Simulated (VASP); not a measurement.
Set up this calculation in VASP 6.6.1, as the native input.

```
Task                   : single point
Functional             : PBE
Potentials or basis    : VASP PAW PBE potentials, release 64 (O, Ti_sv, Ge_d, Zr_sv)
Cutoff                 : 520 eV
k mesh                 : 2 × 2 × 2, shifted
Occupations            : gaussian, width 0.1 eV
Spin                   : no spin polarisation
Dipole correction      : no
Further INCAR settings : LREAL = Auto; ALGO = Normal; EDIFF = 1e-07; NBANDS = 89; ISYM = 0
```

The structure of Zr2Ti3Ge3O8 lies in POSCAR:

```
Zr2Ti3Ge3O8
1.0
   -0.1777040967      0.5797777999     -5.7014681710
    3.3416185693      7.1425949528     -0.5101854973
    3.2299390308     -7.0781167409      0.7295732710
O Ti Ge Zr
8 3 3 2
Direct
    0.7126908560      0.2120279041      0.2667696464
    0.6330408977      0.1130761075      0.8341448510
    0.7710046490      0.6721458772      0.4387341440
    0.5572435399      0.6214232540      0.7140734616
   -0.0691533857      0.2134052842      0.6590053093
    0.2104891893      0.3477350143      0.0809432544
    0.1917322542      0.8679496162      0.6707474266
    0.0245012153      0.7903162096      0.2193578875
   -0.0345448262      0.1528894860      0.8505131435
    0.0690278704      0.6308310342      0.3225506206
    0.5409992976      0.8058102058      0.6523398672
    0.0572540064      0.7898250740      0.8505172087
    0.3477550807      0.4663879943      0.7251089538
    0.3845169719      0.7940943821      0.1671909303
    0.9977121005      0.1290939824      0.3774301210
    0.5815938334      0.3873221819      0.1699174057
```

The input as run:

INCAR

```
SYSTEM = Zr2Ti3Ge3O8
ALGO = Normal ; EDIFF = 1E-7
ENCUT = 520 ; GGA = PE
ISIF = 2 ; ISMEAR = 0
ISYM = 0 ; LASPH = .True.
LCHARG = .True. ; LELF = .True.
LREAL = Auto ; LVHAR = .True.
LWAVE = .False. ; NBANDS = 89
NELM = 100 ; PREC = Accurate
SIGMA = 0.1
```

KPOINTS

```
Automatic mesh
0
Gamma
  2 2 2
  0.5 0.5 0.5
```

Potentials or basis: VASP PAW PBE potentials, release 64 (O, Ti_sv, Ge_d, Zr_sv).

Command:

```bash
$ cat potpaw_PBE.64/O/POTCAR potpaw_PBE.64/Ti_sv/POTCAR potpaw_PBE.64/Ge_d/POTCAR potpaw_PBE.64/Zr_sv/POTCAR > POTCAR
$ mpirun -np 1 vasp_std > vasp.out
```

Results of the run:

The pressure is 0.3 GPa and the largest force is 0.089 eV/Å. The band gap on the k mesh is 0.49 eV (least direct gap 0.58 eV).

Caveat: the k points lie up to 0.56 Å⁻¹ apart; a shifted mesh leaves out Γ, where band edges can lie.

It took 9.5 min on 1 thread of Intel Xeon 8259CL (shared host), peak memory 0.45 GiB.
